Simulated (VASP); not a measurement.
# SbAsN2 (P4/mmm) in VASP: further runs, part 2 of 2

VASP 6.6.1. The steps go on from the part before.

**3. Relaxation of cell and atoms, PBE**

This run uses another cell than the first one, of 14.41 Å³/atom.

Input file INCAR:

```
ALGO     = Normal         # electronic algorithm
EDIFF    = 1E-7           # SCF threshold, eV
EDIFFG   = -0.01          # ionic threshold
ENCUT    = 600            # plane-wave cutoff, eV
GGA      = PE             # functional
IBRION   = 2              # ionic algorithm
ISIF     = 3              # what is computed and relaxed
ISMEAR   = 0              # smearing method
LASPH    = T              # aspherical terms in the spheres
LCHARG   = F              # write CHGCAR
LREAL    = F              # projectors in reciprocal space
LWAVE    = F              # write WAVECAR
NELM     = 100            # most SCF steps
NSW      = 100            # ionic steps
PREC     = Accurate       # precision mode
SIGMA    = 0.1            # smearing width, eV
```

Input file KPOINTS:

```
k-points
0
Gamma
  16 16 8
```

Input file POSCAR:

```
SbAsN2
1.0
    2.9983136844      0.0000000000      0.0000000000
    0.0000000000      2.9983136844      0.0000000000
    0.0000000000      0.0000000000      6.4137391348
Sb As N
1 1 2
Direct
    0.0000000000      0.0000000000      0.0000000000
    0.5000000000      0.5000000000      0.5000000000
    0.5000000000      0.5000000000      0.8111424408
    0.5000000000      0.5000000000      0.1888575592
```

Potentials or basis: VASP PAW PBE potentials, release 64 (Sb, As, N).

On the command line:

```bash
$ cat potpaw_PBE.64/Sb/POTCAR potpaw_PBE.64/As/POTCAR potpaw_PBE.64/N/POTCAR > POTCAR
$ mpirun -np 1 vasp_std > vasp.out
```

OUTCAR:

```text
EDIFF = 1E-7
   EDIFFG = -0.01
   ENCUT = 600
   GGA = PE
   IBRION = 2
   ISIF = 3
   ISMEAR = 0
   LASPH = T
   LREAL = F
   NELM = 100
   NSW = 100
   PREC = Accurate

 ion  position               nearest neighbor table
   1  0.000  0.000  0.000-   3 2.44   4 2.44   3 2.44   4 2.44   3 2.44   4 2.44   3 2.44   4 2.44

   2  0.500  0.500  0.500-   3 2.00   4 2.00
   3  0.500  0.500  0.811-   2 2.00   1 2.44   1 2.44   1 2.44   1 2.44
   4  0.500  0.500  0.189-   2 2.00   1 2.44   1 2.44   1 2.44   1 2.44

  LATTYP: Found a simple tetragonal cell.
 ALAT       =     2.9983136844
 C/A-ratio  =     2.1391154529

  Lattice vectors:

 A1 = (   2.9983136844,   0.0000000000,   0.0000000000)
 A2 = (   0.0000000000,   2.9983136844,   0.0000000000)
 A3 = (   0.0000000000,   0.0000000000,   6.4137391348)

Analysis of symmetry for initial positions (statically):
=====================================================================
 Subroutine PRICEL returns:
 Original cell was already a primitive cell.

 Routine SETGRP: Setting up the symmetry group for a
 simple tetragonal supercell.

 Subroutine GETGRP returns: Found 16 space group operations
 (whereof 16 operations were pure point group operations)
 out of a pool of 16 trial point group operations.

The static configuration has the point symmetry D_4h.

Analysis of symmetry for dynamics (positions and initial velocities):
[... 395 lines left out ...]
 Free energy of the ion-electron system (eV)
  ---------------------------------------------------
  ext. energy  EPLUGINS =         0.00000000
  ---------------------------------------------------
  free energy    TOTEN  =       -21.02958529 eV

  energy without entropy =      -21.02026003  energy(sigma->0) =      -21.02492266

 E-fermi :   7.1755     XC(G=0): -10.8895

 val. band max:        7.1746272401   @ k =   0.4375   0.3750   0.5000
 cond. band min:       7.1826018465   @ k =   0.3125   0.2500   0.3750
 fundamental gap:      0.0079746064
 Fermi energy:         7.1755086230

 k-point     1 :       0.0000    0.0000    0.0000
  band No.  band energies     occupation
      1     -10.1753      2.00000
      2      -7.4482      2.00000
      3      -5.2606      2.00000
      4       1.2230      2.00000
      5       3.1916      2.00000
      6       4.3128      2.00000
      7       4.3128      2.00000
      8       6.2951      2.00000
      9       6.2951      2.00000
     10       6.6020      2.00000
     11       8.7699      0.00000
     12      10.7040      0.00000
     13      10.7040      0.00000
     14      13.7229      0.00000
[... 377 lines left out ...]
      1      -8.2999      2.00000
      2      -6.4265      2.00000
      3      -3.3298      2.00000
      4      -2.9836      2.00000
      5       1.9988      2.00000
      6       3.1441      2.00000
      7       3.7587      2.00000
      8       4.1688      2.00000
      9       5.6985      2.00000
     10       6.0807      2.00000
     11       8.1584      0.00000
     12       9.7840      0.00000
     13      11.5742      0.00000
     14      12.3399      0.00000

 [... further k-points ...]

------------------------ aborting loop because EDIFF is reached ----------------------------------------

  FORCE on cell =-STRESS in cart. coord.  units (eV):
  Direction    XX          YY          ZZ          XY          YZ          ZX
  --------------------------------------------------------------------------------------
  -------------------------------------------------------------------------------------
  Total        0.0031490      0.0031490     -0.0014458      0.0000000      0.0000000      0.0000000
  in kB        0.0866672      0.0866672     -0.0397918      0.0000000      0.0000000      0.0000000
  external PRESSURE =       0.0445142 kB  Pullay stress =       0.0000000 kB
[... 19 lines left out ...]
  FREE ENERGIE OF THE ION-ELECTRON SYSTEM (eV)
  ---------------------------------------------------
  free  energy   TOTEN  =       -21.0295852913 eV

  energy  without entropy=      -21.0202600341  energy(sigma->0) =      -21.02492266

 reached required accuracy - stopping structural energy minimisation
```

OSZICAR:

```text
N       E                     dE             d eps       ncg     rms          rms(c)
DAV:   1     0.116313201124E+03    0.11631E+03   -0.96681E+03  6300   0.139E+03
DAV:   2    -0.140120730052E+02   -0.13033E+03   -0.12656E+03  8450   0.255E+02
DAV:   3    -0.239581657420E+02   -0.99461E+01   -0.97858E+01  7980   0.831E+01
[... 59 lines left out ...]
DAV:   1    -0.210295718812E+02   -0.47694E-04   -0.35941E-02  6336   0.163E+00    0.623E-02
DAV:   2    -0.210295975207E+02   -0.25640E-04   -0.82509E-04  8418   0.233E-01    0.200E-02
DAV:   3    -0.210295870762E+02    0.10445E-04   -0.26456E-05  7712   0.464E-02    0.104E-02
DAV:   4    -0.210295852933E+02    0.17828E-05   -0.98155E-06  7332   0.228E-02    0.418E-03
DAV:   5    -0.210295852913E+02    0.20261E-08   -0.93878E-07  8062   0.805E-03
   7 F= -.21029585E+02 E0= -.21024923E+02  d E =-.253802E-03
```

CONTCAR:

```text
SbAsN2
   1.00000000000000
     3.0303891982226263    0.0000000000000000    0.0000000000000000
     0.0000000000000000    3.0303891982226263   -0.0000000000000000
    -0.0000000000000000    0.0000000000000000    6.3391884796667304
  Sb              As              N
     1     1     2
Direct
     0.0000000000000000    0.0000000000000000    0.0000000000000000
     0.5000000000000000    0.5000000000000000    0.5000000000000000
     0.5000000000000000    0.5000000000000000    0.8114626148018136
     0.5000000000000000    0.5000000000000000    0.1885373851981863

  0.00000000E+00  0.00000000E+00  0.00000000E+00
  0.00000000E+00  0.00000000E+00  0.00000000E+00
  0.00000000E+00  0.00000000E+00  0.00000000E+00
  0.00000000E+00  0.00000000E+00  0.00000000E+00
```

Run time: 4.8 min. Hardware: 1 thread of Intel Xeon 6975P-C (Granite Rapids), shared host; peak memory 0.4 GiB.

Results:

| Quantity | Value |
| --- | --- |
| Free energy | -21.0296 eV |
| Relaxed volume | 14.55 Å³/atom |
| Relaxed cell | a = 3.030 Å, b = 3.030 Å, c = 6.339 Å, α = 90.00°, β = 90.00°, γ = 90.00° |
| Space group after relaxing (to 0.1 Å) | P4/mmm (No. 123) |
| Energy gained by relaxing | 2.2 meV/atom |
| Ionic steps | 7 |
| Pressure after relaxing | 0.0 GPa |
| Band gap on the k mesh | zero (bands 10 and 11 overlap by 2.84 eV) |

Forces in eV/Å, atoms in the order of the input:
```
Sb   0.000  0.000  0.000
As   0.000  0.000  0.000
N    0.000  0.000 -0.002
N    0.000  0.000  0.002
```

Step by step:
| step | energy change (eV) | largest force (eV/Å) | pressure (GPa) | volume (Å³) |
| --- | --- | --- | --- | --- |
| 1 | 0.0000 | 0.1099 | 0.04 | 57.66 |
| 2 | -0.0070 | 0.0057 | 0.66 | 57.68 |
| 3 | -0.0073 | 0.0347 | 0.82 | 57.69 |
| 4 | -0.0084 | 0.0530 | -0.30 | 58.34 |
| 5 | -0.0086 | 0.0485 | -0.04 | 58.19 |
| 6 | -0.0088 | 0.0236 | -0.02 | 58.20 |
| 7 | -0.0088 | 0.0020 | 0.00 | 58.21 |

Final structure:
```yaml
crystal:
  lattice:
    - [3.03039, 0.00000, 0.00000]
    - [0.00000, 3.03039, 0.00000]
    - [0.00000, 0.00000, 6.33919]
  atoms:
    - { symbol: Sb, position: [0.00000, 0.00000, 0.00000] }
    - { symbol: As, position: [0.50000, 0.50000, 0.50000] }
    - { symbol: N, position: [0.50000, 0.50000, 0.81146] }
    - { symbol: N, position: [0.50000, 0.50000, 0.18854] }
```

Levels at points of the mesh, in eV from the Fermi level:
```tsv
k point	band 8	band 9	band 10	band 11	band 12	band 13
(0.00, 0.00, 0.00)	-0.88	-0.88	-0.57	1.59	3.53	3.53
(0.50, 0.00, 0.00)	-2.64	-1.52	-0.66	1.95	2.86	5.01
(0.50, 0.50, 0.00)	-3.16	-2.66	-2.17	-2.17	-0.48	1.08
(0.00, 0.00, 0.50)	-1.27	-1.27	-0.40	2.50	4.12	4.12
(0.50, 0.00, 0.50)	-1.31	-0.95	0.65	1.15	1.93	5.21
(0.50, 0.50, 0.50)	-4.36	-4.36	-0.39	-0.39	0.65	1.94
```

Caveat: spin-orbit coupling is left out, which moves the levels of the heavy elements.

**4. Relaxation of cell and atoms, PBE**

This run uses another cell than the first one, of 15.21 Å³/atom.

Input file INCAR:

```
SYSTEM = SbAsN2
ALGO = Normal
EDIFF = 1E-7
EDIFFG = -0.04
ENCUT = 600
GGA = PE
GGA_COMPAT = .False.
IBRION = 2
ISIF = 3
ISMEAR = 0
LASPH = .True.
LCHARG = .False.
LREAL = .False.
LWAVE = .False.
NELM = 120
NELMIN = 4
NSW = 90
PREC = Accurate
SIGMA = 0.1
```

Input file KPOINTS:

```
k-points
0
Gamma
  6 6 4
  0 0 0
```

Input file POSCAR:

```
SbAsN2
1.0
    3.1327622433      0.0000000000      0.0000000000
    0.0000000000      3.1327622433      0.0000000000
    0.0000000000      0.0000000000      6.1996985521
Sb As N
1 1 2
Direct
    0.0000000000      0.0000000000      0.0000000000
    0.5000000000      0.5000000000      0.5000000000
    0.5000000000      0.5000000000      0.8042889272
    0.5000000000      0.5000000000      0.1957110728
```

On the command line:

```bash
$ cat potpaw_PBE.64/Sb/POTCAR potpaw_PBE.64/As/POTCAR potpaw_PBE.64/N/POTCAR > POTCAR
$ mpirun -np 1 vasp_std > vasp.out
```

Run time: 2.3 min. Hardware: 1 thread of Intel Xeon 8481C, shared host; peak memory 0.23 GiB.

Results (log left out):

```yaml
Free_energy: -21.0402 eV
Relaxed_volume: 14.30 Å³/atom
Relaxed_cell: a = 2.987 Å, b = 2.987 Å, c = 6.413 Å, α = 90.00°, β = 90.00°, γ = 90.00°
Space_group_after_relaxing_to_0.1_Å: P4/mmm (No. 123)
Energy_gained_by_relaxing: 32.9 meV/atom
Ionic_steps: 9
Pressure_after_relaxing: 0.1 GPa
Largest_force_after_relaxing: 0.025 eV/Å
Band_gap_on_the_k_mesh: zero (bands 10 and 11 overlap by 2.95 eV)
```

Forces on the atoms (eV/Å):
```
Sb   0.000  0.000  0.000
As   0.000  0.000  0.000
N    0.000  0.000  0.025
N    0.000  0.000 -0.025
```

Stress tensor (GPa, compression positive):
```
0.04 0.00 0.00
0.00 0.04 0.00
0.00 0.00 0.28
```

Step by step:
```
step  energy change (eV)  largest force (eV/Å)  pressure (GPa)  volume (Å³)
   1              0.0000                0.2111           -0.95        60.85
   2             -0.0471                0.2712           -1.97        60.04
   3             -0.1101                0.2827           -1.41        57.52
   4             -0.1172                0.2668           -2.11        58.45
   5             -0.1205                0.2635           -1.91        58.14
   6             -0.1116                0.0038            3.56        55.51
   7             -0.1290                0.1484            0.20        57.06
   8             -0.1310                0.0289            0.09        57.28
   9             -0.1315                0.0254            0.12        57.21
```

Final structure:
```
Sb As N
1.0
     2.98685    0.00000    0.00000
     0.00000    2.98685    0.00000
     0.00000    0.00000    6.41277
Sb As N
1 1 2
Direct
  0.00000 0.00000 0.00000
  0.50000 0.50000 0.50000
  0.50000 0.50000 0.81221
  0.50000 0.50000 0.18779
```

Levels at points of the mesh, in eV from the Fermi level:
```tsv
k point	band 6	band 7	band 8	band 9	band 10	band 11	band 12	band 13	band 14
(0.00, 0.00, 0.00)	-2.79	-2.79	-0.83	-0.83	-0.52	1.77	3.74	3.74	6.64
(0.50, 0.00, 0.00)	-4.33	-3.11	-2.85	-1.39	-0.60	1.99	2.97	5.30	6.23
(0.50, 0.50, 0.00)	-6.23	-3.24	-3.24	-2.65	-2.27	-2.27	-0.60	1.11	4.39
(0.00, 0.00, 0.50)	-2.65	-2.61	-1.15	-1.15	-0.45	2.57	4.26	4.26	6.11
(0.50, 0.00, 0.50)	-6.50	-2.59	-1.21	-0.83	0.69	1.00	2.00	5.46	6.15
(0.50, 0.50, 0.50)	-6.22	-5.23	-4.37	-4.37	-0.59	-0.59	0.71	1.80	3.33
```

Caveat: spin-orbit coupling is left out, which moves the levels of the heavy elements.

**5. Overview**

| task | cell | k mesh | cutoff (eV) | gap on the mesh (eV) | pressure (GPa) | relaxed volume (Å³/atom) | largest force (eV/Å) |
| --- | --- | --- | --- | --- | --- | --- | --- |
| single point | a = 3.048, b = 3.048, c = 6.318 Å, 4 atoms, atomic positions A | 16 × 16 × 8 | 520 | none | -0.4 | - | 0.09 |
| relaxation of cell and atoms | relaxed from a = 2.998, b = 2.998, c = 6.414 Å, 4 atoms, atomic positions B | 16 × 16 × 8 | 600 | none | 0.0 | 14.55 | - |
| relaxation of cell and atoms | relaxed from a = 3.133, b = 3.133, c = 6.200 Å, 4 atoms, atomic positions C | 6 × 6 × 4 | 600 | none | 0.1 | 14.30 | 0.03 |

Alike in all rows: level PBE; potentials or basis VASP PAW PBE potentials, release 64 (Sb, As, N); no spin polarisation; smearing gaussian 0.1 eV.

Caveats: spin-orbit coupling is left out, which moves the levels of the heavy elements.

Total energies depend on the potentials used, so only differences within one code and one set of settings carry meaning.

The gap in the log of VASP goes by the Fermi energy; the results here count the filled bands.